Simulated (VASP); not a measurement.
# MnFe2N2 (P-3m1) in VASP: further runs

Runs on MnFe2N2. Level: PBE. Tasks: single point.

Everything below comes from runs of VASP 6.6.1. Logs are shortened: lines on timing, memory, paths and dates and some standing lists are left out, and cuts for length are marked.

**1. The cell of the first run**

It takes space group P-3m1 (No. 164, trigonal). The conventional cell has a = 2.894 Å, b = 2.894 Å, c = 6.294 Å, α = 90.00°, β = 90.00°, γ = 120.00°. Within 2.9 Å of Mn (site symmetry -3m) lie 6 N at 2.12 Å and 6 Fe at 2.68 Å and 6 Mn at 2.89 Å. Within 2.5 Å of Fe (site symmetry 3m) lie 3 N at 1.85 Å. Within 2.5 Å of N (site symmetry 3m) lie 3 Fe at 1.85 Å and 3 Mn at 2.12 Å.

**2. Single point, PBE, collinear spin, ferromagnetic start**

File INCAR:

```
ALGO = Normal
EDIFF = 1E-6
ENCUT = 520
GGA = PE
ISIF = 2
ISMEAR = 0
ISPIN = 2
LASPH = True
LCHARG = True
LELF = True
LMAXMIX = 4
LORBIT = 11
LREAL = False
LVHAR = True
LWAVE = False
MAGMOM = 5 0 0 0 0
NBANDS = 32
NELM = 150
PREC = Accurate
SIGMA = 0.1
```

File KPOINTS:

```
k-points
0
Gamma
  12 12 6
```

File POSCAR:

```
MnFe2N2
1.0
    2.8941413859      0.0000000000      0.0000000000
   -1.4470706929      2.5063999623      0.0000000000
    0.0000000000      0.0000000000      6.2943681112
Mn Fe N
1 2 2
Direct
    0.0000000000      0.0000000000      0.5000000000
    0.6666666667      0.3333333333      0.1671980000
    0.3333333333      0.6666666667      0.8328020000
    0.6666666667      0.3333333333      0.7068130000
    0.3333333333      0.6666666667      0.2931870000
```

Potentials or basis: VASP PAW PBE potentials, release 64 (Mn_pv, Fe, N).

Run with:

```
$ cat potpaw_PBE.64/Mn_pv/POTCAR potpaw_PBE.64/Fe/POTCAR potpaw_PBE.64/N/POTCAR > POTCAR
$ mpirun -np 1 vasp_std > vasp.out
```

OUTCAR:

```text
EDIFF = 1E-6
   ENCUT = 520
   GGA = PE
   ISIF = 2
   ISMEAR = 0
   ISPIN = 2
   LASPH = True
   LORBIT = 11
   LREAL = False
   NELM = 150
   PREC = Accurate

 ion  position               nearest neighbor table
   1  0.000  0.000  0.500-   4 2.12   5 2.12   5 2.12   4 2.12   4 2.12   5 2.12   2 2.68   3 2.68
                             3 2.68   2 2.68   3 2.68   2 2.68
   2  0.667  0.333  0.167-   5 1.85   5 1.85   5 1.85   1 2.68   1 2.68   1 2.68   3 2.69   3 2.69
                             3 2.69
   3  0.333  0.667  0.833-   4 1.85   4 1.85   4 1.85   1 2.68   1 2.68   1 2.68   2 2.69   2 2.69
                             2 2.69
   4  0.667  0.333  0.707-   3 1.85   3 1.85   3 1.85   1 2.12   1 2.12   1 2.12
   5  0.333  0.667  0.293-   2 1.85   2 1.85   2 1.85   1 2.12   1 2.12   1 2.12

  LATTYP: Found a hexagonal cell.
 ALAT       =     2.8941413859
 C/A-ratio  =     2.1748654512

  Lattice vectors:

 A1 = (   2.8941413859,   0.0000000000,   0.0000000000)
 A2 = (  -1.4470706929,   2.5063999623,   0.0000000000)
 A3 = (   0.0000000000,   0.0000000000,   6.2943681112)

Analysis of symmetry for initial positions (statically):
=====================================================================
 Subroutine PRICEL returns:
 Original cell was already a primitive cell.

 Routine SETGRP: Setting up the symmetry group for a
 hexagonal supercell.

 Subroutine GETGRP returns: Found 12 space group operations
 (whereof 12 operations were pure point group operations)
 out of a pool of 24 trial point group operations.

The static configuration has the point symmetry D_3d.

Analysis of symmetry for dynamics (positions and initial velocities):
=====================================================================
 Subroutine PRICEL returns:
 Original cell was already a primitive cell.

 Routine SETGRP: Setting up the symmetry group for a
 hexagonal supercell.

 Subroutine GETGRP returns: Found 12 space group operations
 (whereof 12 operations were pure point group operations)
 out of a pool of 24 trial point group operations.

The dynamic configuration has the point symmetry D_3d.

Analysis of structural, dynamic, and magnetic symmetry:
=====================================================================
 Subroutine PRICEL returns:
 Original cell was already a primitive cell.

 Routine SETGRP: Setting up the symmetry group for a
 hexagonal supercell.

 Subroutine GETGRP returns: Found 12 space group operations
 (whereof 12 operations were pure point group operations)
[... 139 lines left out ...]
 spin polarized calculation
 Gauss-broadening in eV      SIGMA  =   0.10
  energy-cutoff  :      520.00
  volume of cell :       45.66
 maximum number of plane-waves:      1259
 NGX is ok and might be reduce to    24

 number of electron      39.0000008 magnetization       2.7539578

 Free energy of the ion-electron system (eV)
  ---------------------------------------------------
  ext. energy  EPLUGINS =         0.00000000
  ---------------------------------------------------
  free energy    TOTEN  =       -42.07507456 eV

  energy without entropy =      -42.05790295  energy(sigma->0) =      -42.06648876

 E-fermi :   8.3524     XC(G=0): -13.2516

 val. band max:        8.3458498532   @ k =   0.2500   0.0000   0.0000
 cond. band min:       8.3538976091   @ k =   0.2500   0.0000   0.1667
 fundamental gap:      0.0080477559
 Fermi energy:         8.3524198858

 spin component 1

 k-point     1 :       0.0000    0.0000    0.0000
  band No.  band energies     occupation
      1     -41.7431      1.00000
      2     -41.5663      1.00000
      3     -41.5663      1.00000
      4      -9.6110      1.00000
      5      -8.5089      1.00000
      6      -0.5330      1.00000
[... 805 lines left out ...]
     30      20.0951      0.00000
     31      20.9813      0.00000

 [... further k-points ...]

 spin component 2

 k-point     1 :       0.0000    0.0000    0.0000
  band No.  band energies     occupation
      1     -38.8430      1.00000
      2     -38.7795      1.00000
      3     -38.7795      1.00000
      4      -9.6077      1.00000
      5      -8.5295      1.00000
      6      -0.3815      1.00000
[... 805 lines left out ...]
     30      20.4113      0.00000
     31      21.1353      0.00000

 [... further k-points ...]

 [bands above 31 left out]

------------------------ aborting loop because EDIFF is reached ----------------------------------------

  FORCE on cell =-STRESS in cart. coord.  units (eV):
  Direction    XX          YY          ZZ          XY          YZ          ZX
  --------------------------------------------------------------------------------------
  -------------------------------------------------------------------------------------
  Total        0.1518130      0.1518130     -0.2747077      0.0000000      0.0000000      0.0000000
  in kB        5.3271786      5.3271786     -9.6396020      0.0000000      0.0000000      0.0000000
  external PRESSURE =       0.3382518 kB  Pullay stress =       0.0000000 kB

 VOLUME and BASIS-vectors are now :
 -----------------------------------------------------------------------------
  energy-cutoff  :      520.00
  volume of cell :       45.66
      direct lattice vectors                 reciprocal lattice vectors
     2.894141386  0.000000000  0.000000000     0.345525621  0.199489310  0.000000000
    -1.447070693  2.506399962  0.000000000     0.000000000  0.398978621  0.000000000
     0.000000000  0.000000000  6.294368111     0.000000000  0.000000000  0.158872183

 POSITION                                       TOTAL-FORCE (eV/Angst)
 -----------------------------------------------------------------------------------
      0.00000      0.00000      3.14718         0.000000      0.000000      0.000000
      1.44707      0.83547      1.05241         0.000000     -0.000000     -0.051475
     -0.00000      1.67093      5.24196        -0.000000      0.000000      0.051475
      1.44707      0.83547      4.44894         0.000000     -0.000000     -0.110384
     -0.00000      1.67093      1.84543         0.000000      0.000000      0.110384
 -----------------------------------------------------------------------------------
    total drift:                                0.000000     -0.000000      0.000000

  FREE ENERGIE OF THE ION-ELECTRON SYSTEM (eV)
  ---------------------------------------------------
  free  energy   TOTEN  =       -42.0750745601 eV

  energy  without entropy=      -42.0579029530  energy(sigma->0) =      -42.06648876

 total charge

# of ion       s       p       d       tot
------------------------------------------
    1        0.250   6.301   5.184  11.735
    2        0.442   0.638   6.542   7.622
    3        0.442   0.638   6.542   7.622
    4        1.247   2.465   0.000   3.712
    5        1.247   2.465   0.000   3.712
--------------------------------------------------
tot          3.628  12.506  18.269  34.403

 magnetization (x)

# of ion       s       p       d       tot
------------------------------------------
    1        0.012   0.016   2.577   2.604
    2        0.000  -0.009   0.111   0.102
    3        0.000  -0.009   0.111   0.102
    4        0.001  -0.030   0.000  -0.029
    5        0.001  -0.030   0.000  -0.029
--------------------------------------------------
tot          0.014  -0.062   2.798   2.750
```

Run time: 5.2 min. Hardware: 1 thread of Intel Xeon Platinum 8259CL at 2.50GHz (Skylake/Cascade Lake), shared host; peak memory 0.35 GiB.

Results:

```
Free energy                                           : -42.0751 eV
Pressure                                              : 0.0 GPa
Largest force                                         : 0.110 eV/Å
Net moment                                            : 2.75 μB per cell
Site moments                                          : Mn +2.60; Fe +0.10; N -0.03 μB
Valence electrons inside the program's atomic spheres : Mn 11.73; Fe 7.62; N 3.71
```

Forces on the atoms (eV/Å):
```
Mn   0.000  0.000  0.000
Fe   0.000  0.000 -0.051
Fe   0.000  0.000  0.051
N    0.000  0.000 -0.110
N    0.000  0.000  0.110
```

Levels at points of the mesh, in eV from the Fermi level:
Spin up:
| k point | band 19 | band 20 | band 21 | band 22 | band 23 | band 24 |
| --- | --- | --- | --- | --- | --- | --- |
| (0.00, 0.00, 0.00) | -1.14 | -0.81 | -0.81 | 0.87 | 1.48 | 2.15 |
| (0.50, 0.00, 0.00) | -0.25 | -0.15 | -0.14 | -0.10 | 0.03 | 0.66 |
| (0.00, 0.00, 0.50) | -1.65 | -0.41 | -0.41 | 0.87 | 2.15 | 2.46 |
| (0.50, 0.00, 0.50) | -0.54 | -0.42 | -0.22 | 0.04 | 0.26 | 1.27 |
Spin down:
| k point | band 15 | band 16 | band 17 | band 18 | band 19 | band 20 | band 21 | band 22 |
| --- | --- | --- | --- | --- | --- | --- | --- | --- |
| (0.00, 0.00, 0.00) | -0.69 | -0.58 | -0.58 | -0.41 | -0.41 | 0.58 | 0.58 | 0.78 |
| (0.50, 0.00, 0.00) | -0.75 | -0.49 | -0.23 | -0.01 | 0.08 | 0.50 | 0.72 | 0.94 |
| (0.00, 0.00, 0.50) | -1.26 | -1.26 | -0.98 | -0.55 | -0.55 | 0.83 | 0.83 | 1.33 |
| (0.50, 0.00, 0.50) | -0.79 | -0.60 | -0.26 | -0.23 | -0.12 | 0.01 | 1.12 | 1.31 |

Caveat: the run started ferromagnetic, and an antiferromagnetic order may lie lower in energy. With open d or f shells a metallic result of PBE can be an artefact of self-interaction; +U or a hybrid may open a gap.

**3. Single point, PBE, collinear spin, ferromagnetic start**

File INCAR:

```
SYSTEM = MnFe2N2
ALGO     = Normal         ! electronic algorithm
EDIFF    = 1E-6           ! SCF threshold, eV
ENCUT    = 520            ! plane-wave cutoff, eV
GGA      = PE             ! functional
ISIF     = 2              ! what is computed and relaxed
ISMEAR   = 0              ! smearing method
ISPIN    = 2              ! spin polarisation
LASPH    = .TRUE.         ! aspherical terms in the spheres
LCHARG   = .TRUE.         ! write CHGCAR
LELF     = .TRUE.         ! ELF
LMAXMIX  = 4              ! l up to which the mixer works
LORBIT   = 11             ! projections on sites
LREAL    = .FALSE.        ! projectors in reciprocal space
LVHAR    = .TRUE.       
LWAVE    = .FALSE.        ! write WAVECAR
MAGMOM   = 0.5 0 0 0 0    ! initial moments
NBANDS   = 32             ! bands
NELM     = 150            ! most SCF steps
PREC     = Accurate       ! precision mode
SIGMA    = 0.1            ! smearing width, eV
```

File KPOINTS:

```
k-points
0
G
  12 12 6
  0 0 0
```

POSCAR is that of step 2.

Potentials or basis: VASP PAW PBE potentials, release 64 (Mn_pv, Fe, N).

Run with:

```
$ cat potpaw_PBE.64/Mn_pv/POTCAR potpaw_PBE.64/Fe/POTCAR potpaw_PBE.64/N/POTCAR > POTCAR
$ mpirun -np 1 vasp_std > vasp.out
```

OUTCAR:

```text
SYSTEM = MnFe2N2
   EDIFF = 1E-6
   ENCUT = 520
   GGA = PE
   ISIF = 2
   ISMEAR = 0
   ISPIN = 2
   LASPH = .TRUE.
   LORBIT = 11
   LREAL = .FALSE.
   NELM = 150
   PREC = Accurate

 ion  position               nearest neighbor table
   1  0.000  0.000  0.500-   4 2.12   5 2.12   5 2.12   4 2.12   4 2.12   5 2.12   2 2.68   3 2.68
                             3 2.68   2 2.68   3 2.68   2 2.68
   2  0.667  0.333  0.167-   5 1.85   5 1.85   5 1.85   1 2.68   1 2.68   1 2.68   3 2.69   3 2.69
                             3 2.69
   3  0.333  0.667  0.833-   4 1.85   4 1.85   4 1.85   1 2.68   1 2.68   1 2.68   2 2.69   2 2.69
                             2 2.69
   4  0.667  0.333  0.707-   3 1.85   3 1.85   3 1.85   1 2.12   1 2.12   1 2.12
   5  0.333  0.667  0.293-   2 1.85   2 1.85   2 1.85   1 2.12   1 2.12   1 2.12

  LATTYP: Found a hexagonal cell.
[... 1874 lines left out ...]
      0.00000      0.00000      3.14718        -0.000000      0.000000      0.000000
      1.44707      0.83547      1.05241        -0.000000      0.000000      0.225919
     -0.00000      1.67093      5.24196         0.000000     -0.000000     -0.225919
      1.44707      0.83547      4.44894        -0.000000      0.000000     -0.495234
     -0.00000      1.67093      1.84543         0.000000     -0.000000      0.495234
 -----------------------------------------------------------------------------------
    total drift:                                0.000000     -0.000000      0.000000

  FREE ENERGIE OF THE ION-ELECTRON SYSTEM (eV)
  ---------------------------------------------------
  free  energy   TOTEN  =       -41.5301425226 eV

  energy  without entropy=      -41.4997893308  energy(sigma->0) =      -41.51496593

 total charge

# of ion       s       p       d       tot
------------------------------------------
    1        0.242   6.291   5.240  11.774
    2        0.439   0.638   6.532   7.610
    3        0.439   0.638   6.532   7.610
    4        1.246   2.453   0.000   3.700
    5        1.246   2.453   0.000   3.700
--------------------------------------------------
tot          3.614  12.474  18.304  34.392

 magnetization (x)

# of ion       s       p       d       tot
------------------------------------------
    1       -0.002  -0.001  -0.112  -0.115
    2        0.001   0.000   0.262   0.263
    3        0.001   0.000   0.262   0.263
    4       -0.000  -0.011   0.000  -0.011
    5       -0.000  -0.011   0.000  -0.011
--------------------------------------------------
tot          0.000  -0.022   0.411   0.390
```

Wall time 8.2 min (1 thread of Intel Xeon Platinum 8259CL at 2.50GHz (Skylake/Cascade Lake), shared host); peak memory 0.35 GiB.

Results:

- Free energy: -41.5301 eV
- Pressure: -6.2 GPa
- Largest force: 0.495 eV/Å
- Net moment: 0.39 μB per cell
- Site moments: Mn -0.12; Fe +0.26; N -0.01 μB
- Valence electrons inside the program's atomic spheres: Mn 11.77; Fe 7.61; N 3.70

Forces on the atoms (eV/Å):
```
Mn   0.000  0.000  0.000
Fe   0.000  0.000  0.226
Fe   0.000  0.000 -0.226
N    0.000  0.000 -0.495
N    0.000  0.000  0.495
```

Caveat: the stress differs along the axes, from -12 to -3 GPa. With open d or f shells a metallic result of PBE can be an artefact of self-interaction; +U or a hybrid may open a gap.
